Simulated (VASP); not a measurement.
Set up this calculation in VASP 6.6.1, as the native input.

```yaml
Task: single point
Functional: PBEsol
Potentials_or_basis: VASP PAW PBE potentials, release 64 (Al, O)
Cutoff: 520 eV
k_mesh: 1 × 1 × 1, shifted
Occupations: fermi-dirac, width 0.05 eV
Spin: no spin polarisation
Dipole_correction: no
Further_INCAR_settings: LREAL = Auto; ALGO = Normal; EDIFF = 1e-06; NBANDS = 347; ISYM = -1
```

The structure of Al24O35 (a cell with a defect) lies in POSCAR:

```
Al24O35
1.0
    9.5478620000      0.0000000000      0.0000000000
   -4.7739310000      8.2686910000      0.0000000000
    0.0000000000      0.0000000000     13.0135760000
Al O
48 70
Direct
    0.3327050000      0.1658560000      0.1855000000
    0.3329870000      0.6660480000      0.1853880000
    0.8328800000      0.1662560000      0.1854280000
    0.8328750000      0.6657410000      0.1856010000
    0.1664350000      0.3328150000      0.0184910000
    0.1662160000      0.8324500000      0.0186200000
    0.6662480000      0.3327840000      0.0187550000
    0.6664130000      0.8326590000      0.0186460000
    0.1661930000      0.3325360000      0.3146360000
    0.1666660000      0.8329390000      0.3153600000
    0.6656600000      0.3318830000      0.3158280000
    0.6661690000      0.8331730000      0.3144760000
    0.1656530000      0.3323990000      0.5187090000
    0.1615080000      0.8271960000      0.5214240000
    0.6668060000      0.3419920000      0.5228260000
    0.6659440000      0.8332380000      0.5184250000
    0.9992420000      0.9995470000      0.3522360000
    0.9995770000      0.4990400000      0.3518100000
    0.4994480000      0.9998900000      0.3526410000
    0.4995300000      0.4994910000      0.3522680000
    0.9995050000      0.9992410000      0.1479500000
    0.9996570000      0.4995210000      0.1478710000
    0.4994790000      0.9993580000      0.1481320000
    0.4997020000      0.4992180000      0.1480200000
    0.9999130000      0.0002420000      0.6481880000
    0.9990450000      0.5078200000      0.6439530000
    0.5003310000      0.9998740000      0.6479230000
    0.5043640000      0.4986200000      0.6452360000
    0.9997760000      0.9999460000      0.8521640000
    0.0002790000      0.4991780000      0.8508610000
    0.4997310000      0.9992690000      0.8520000000
    0.4992600000      0.4991400000      0.8512420000
    0.3329200000      0.1657500000      0.6854190000
    0.3333820000      0.6649030000      0.6853150000
    0.8347530000      0.1688060000      0.6855000000
    0.8324630000      0.6658210000      0.6843200000
    0.3325300000      0.1644410000      0.4812850000
    0.3329090000      0.6658560000      0.4812130000
    0.8311070000      0.1670520000      0.4811210000
    0.8336460000      0.6664900000      0.4822730000
    0.3329560000      0.1660560000      0.9812360000
    0.3332530000      0.6661430000      0.9811130000
    0.8330370000      0.1663470000      0.9811860000
    0.8330500000      0.6658550000      0.9810110000
    0.1664590000      0.3333860000      0.8139850000
    0.1663840000      0.8329600000      0.8143760000
    0.6663110000      0.3324230000      0.8148000000
    0.6666590000      0.8332290000      0.8143200000
    0.1520960000      0.9990780000      0.2502990000
    0.1525230000      0.4992650000      0.2499770000
    0.6524610000      0.9996070000      0.2499910000
    0.6524890000      0.4991390000      0.2504440000
    0.3327620000      0.0129870000      0.0833510000
    0.3331530000      0.5131860000      0.0833070000
    0.8329500000      0.0130800000      0.0833220000
    0.8329430000      0.5131580000      0.0833250000
    0.9994130000      0.1521800000      0.2499810000
    0.9998610000      0.6524800000      0.2501690000
    0.4991010000      0.1522050000      0.2502040000
    0.4998170000      0.6523300000      0.2502270000
    0.3465820000      0.3463720000      0.2500450000
    0.3466260000      0.8462300000      0.2501910000
    0.8464990000      0.3466680000      0.2502310000
    0.8463990000      0.8461450000      0.2503490000
    0.1799640000      0.1659560000      0.0832930000
    0.1801110000      0.6659900000      0.0832590000
    0.6800360000      0.1661250000      0.0833140000
    0.6800990000      0.6659870000      0.0833340000
    0.1789970000      0.0119510000      0.5836330000
    0.1801300000      0.5136130000      0.5829790000
    0.6805430000      0.0138640000      0.5832760000
    0.1659880000      0.1793960000      0.4167530000
    0.1654680000      0.6787570000      0.4169690000
    0.6655300000      0.1807650000      0.4167440000
    0.6660350000      0.6788230000      0.4180320000
    0.0129260000      0.3324960000      0.4165970000
    0.0126410000      0.8318730000      0.4172470000
    0.5130590000      0.3335540000      0.4173260000
    0.5133520000      0.8325400000      0.4165540000
    0.0134270000      0.1800790000      0.9166510000
    0.0134150000      0.6795710000      0.9162130000
    0.5133900000      0.1796670000      0.9166870000
    0.5137790000      0.6798580000      0.9162660000
    0.0003650000      0.3482030000      0.7499050000
    0.9998530000      0.8457710000      0.7486910000
    0.5003410000      0.3461130000      0.7497250000
    0.4998820000      0.8463450000      0.7498590000
    0.4858440000      0.3188910000      0.0833470000
    0.4859980000      0.8189800000      0.0833040000
    0.9859140000      0.3191040000      0.0832870000
    0.9858250000      0.8188790000      0.0832550000
    0.4858860000      0.1665100000      0.5836670000
    0.4866270000      0.6658890000      0.5830520000
    0.9854490000      0.1665990000      0.5833990000
    0.3321720000      0.3173970000      0.5831850000
    0.3336850000      0.8188000000      0.5833140000
    0.8329380000      0.3208350000      0.5833180000
    0.8328600000      0.8189050000      0.5833350000
    0.3188820000      0.4854400000      0.4166200000
    0.3182960000      0.9843600000      0.4170310000
    0.8198720000      0.4871170000      0.4171140000
    0.8187960000      0.9857090000      0.4168240000
    0.3192710000      0.3325760000      0.9164570000
    0.3193120000      0.8327370000      0.9165930000
    0.8193980000      0.3331330000      0.9164070000
    0.8194580000      0.8326900000      0.9162790000
    0.3470700000      0.9995350000      0.7500350000
    0.3476280000      0.4989220000      0.7494920000
    0.8471630000      0.9998730000      0.7497800000
    0.8460970000      0.5001660000      0.7494860000
    0.1525590000      0.1521540000      0.7500820000
    0.1528640000      0.6534900000      0.7492660000
    0.6530290000      0.1525350000      0.7500210000
    0.6533220000      0.6521460000      0.7492510000
    0.1668650000      0.4860790000      0.9163740000
    0.1661400000      0.9854830000      0.9163980000
    0.6661010000      0.4855950000      0.9163970000
    0.6665190000      0.9857000000      0.9165890000
```

These files were run (other wordings do the same):

INCAR

```
SYSTEM = Al24O35
ALGO = Normal
EDIFF = 1E-6
ENCUT = 520
GGA = PS
GGA_COMPAT = .FALSE.
ISIF = 2
ISMEAR = -1
ISYM = -1
LASPH = .TRUE.
LCHARG = .FALSE.
LREAL = Auto
LWAVE = .FALSE.
NBANDS = 347
NELM = 120
PREC = Accurate
SIGMA = 0.05
```

KPOINTS

```
explicit points
1
Reciprocal
  0.25000000   0.25000000   0.25000000 1
```

Potentials or basis: VASP PAW PBE potentials, release 64 (Al, O).

Run with:

```sh
$ cat potpaw_PBE.64/Al/POTCAR potpaw_PBE.64/O/POTCAR > POTCAR
$ mpirun -np 1 vasp_std > vasp.out
```

Results of the run:

```yaml
Pressure: -0.4 GPa
Largest_force: 0.019 eV/Å
Band_gap_on_the_k_mesh: 3.36 eV
```

Caveat: the PAW data sets were made with another functional, which shifts forces and pressure a little.

It took 9.8 min on 1 thread of Intel(R) Xeon(R) Platinum 8488C (Sapphire Rapids), on a shared host, peak memory 1 GiB.
